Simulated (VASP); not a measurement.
Runs of VASP 6.6.1 on BP (zincblende type). The structure is that of space group F-43m (No. 216), or close to it. The cells are those of the table. 

| cell | gap on the mesh (eV) | pressure (GPa) |
| --- | --- | --- |
| a = 3.142 Å, angles 60.0°, 2 atoms | 1.35 | 11.2 |
| a = 3.074 Å, angles 60.0°, 2 atoms | (a) | 26.8 |
| a = 2.875 Å, angles 60.0°, 2 atoms | 0.81 | (b) |
| a = 2.978 Å, angles 60.0°, 2 atoms | (c) | 56.2 |

Alike in all rows: task single point; level r2SCAN; potentials or basis VASP PAW PBE potentials, release 64 (B, P); no spin polarisation; k mesh 16 × 16 × 16; cutoff (eV) 550; smearing fermi-dirac 0.08 eV.

Task: Fill in the values left out.

Result: (a) 1.24; (b) 100.3; (c) 1.05.

Caveats: the cell stands under pressure; the PAW data sets were made with another functional, which shifts forces and pressure a little.

A k mesh can miss the band edges.

Run times: 4 timed runs behind this (r2SCAN single point; inputs of 2 atoms) took 54 to 97 s of wall time each, on one MPI rank of Intel Xeon (Emerald Rapids) or Intel Xeon 8481C. Launch command: `mpirun -np 1 vasp_std > vasp.out`. The hosts were shared with other jobs.
